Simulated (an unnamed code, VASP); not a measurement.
**One calculation of TlH5, two programs**

INCAR

```
PREC = Accurate ; ENCUT = 520
EDIFF = 1E-6 ; ISMEAR = 0
SIGMA = 0.1 ; LREAL = F
LASPH = T ; NELM = 80
ALGO = Normal ; ISIF = 2
LWAVE = F ; LCHARG = F
GGA = PE ; NBANDS = 18
```

The input KPOINTS:

```
Automatic mesh
0
Gamma
  6 6 4
```

POSCAR

```
TlH5
1.0
    3.1739602800      0.0000000000      0.0000000000
   -1.5869801400      2.7487302400      0.0000000000
    0.0000000000      0.0000000000      6.6741177500
Tl H
1 5
Direct
    0.0000000000      0.0000000000      0.4405756700
    0.5000000000      0.0000000000      0.1812654100
    0.0000000000      0.5000000000      0.1812654100
    0.5000000000      0.5000000000      0.1812654100
    0.0000000000      0.0000000000      0.7044755900
    0.0000000000      0.0000000000      0.1053575300
```

Input for the unnamed code:

```yaml
crystal:
  lattice:
    - [3.17396028, 0.0, 0.0]
    - [-1.58698014, 2.74873024, 0.0]
    - [0.0, 0.0, 6.67411775]
  atoms:
    - { symbol: Tl, position: [0.0, 0.0, 0.44057567] }
    - { symbol: H, position: [0.5, 0.0, 0.18126541] }
    - { symbol: H, position: [0.0, 0.5, 0.18126541] }
    - { symbol: H, position: [0.5, 0.5, 0.18126541] }
    - { symbol: H, position: [0.0, 0.0, 0.70447559] }
    - { symbol: H, position: [0.0, 0.0, 0.10535753] }
basis:
  ecutwfc: 420
kpoints:
  mp_grid: { grid: [6, 6, 4] }
hamiltonian:
  xc: pbe
scf:
  occupations: { method: gaussian, width: 0.1 }
  lower_state_search: "off"
output:
  forces: true
  stress: true
  eigenvalues: true
```

Alike in both runs: task single point; functional PBE; k mesh 6 × 6 × 4; occupations gaussian, width 0.1 eV; no spin polarisation.

```csv
,VASP,unnamed code
version,VASP 6.6.1,unnamed code
potentials or method,"VASP PAW PBE potentials, release 64 (Tl_d, H)","scalar-relativistic, plane waves, PAW"
plane-wave cutoff (eV),520,420
valence electrons in the cell,18,18
```

The unnamed code gave:

| Quantity | Value |
| --- | --- |
| gap on the k mesh at the Fermi level (eV) | none |
| pressure (GPa) | 5.6 |
| traceless stress, the component that is largest in VASP (GPa) | 5.70 |
| rms of the force components (eV/Å) | 0.439 |

Task: What did VASP give for the same quantities?

Result: gap on the k mesh at the Fermi level (eV): none; pressure (GPa): 5.4; traceless stress, the component that is largest in VASP (GPa): 5.67; rms of the force components (eV/Å): 0.439.

Atom by atom the forces differ by 0.003 eV/Å (rms over components). A gap of «none» marks a metal or a gap that the smearing closes.

The k mesh is coarse, so the values compare programs but aren't converged. Neither program's run includes spin-orbit coupling.

Cost of the runs:

- unnamed code: 1.6 s of wall time on 1 thread of an Intel Xeon Platinum 8375C (Ice Lake), started by `dft run input.yaml --threads 1 --pin off --max-ram 2560MiB --backend cpu --events-out ev --progress --plain --runs-dir out`.

Each run was timed once on a shared host, so it is rough. A time includes anything else that the run computed. The unnamed code was a development build.
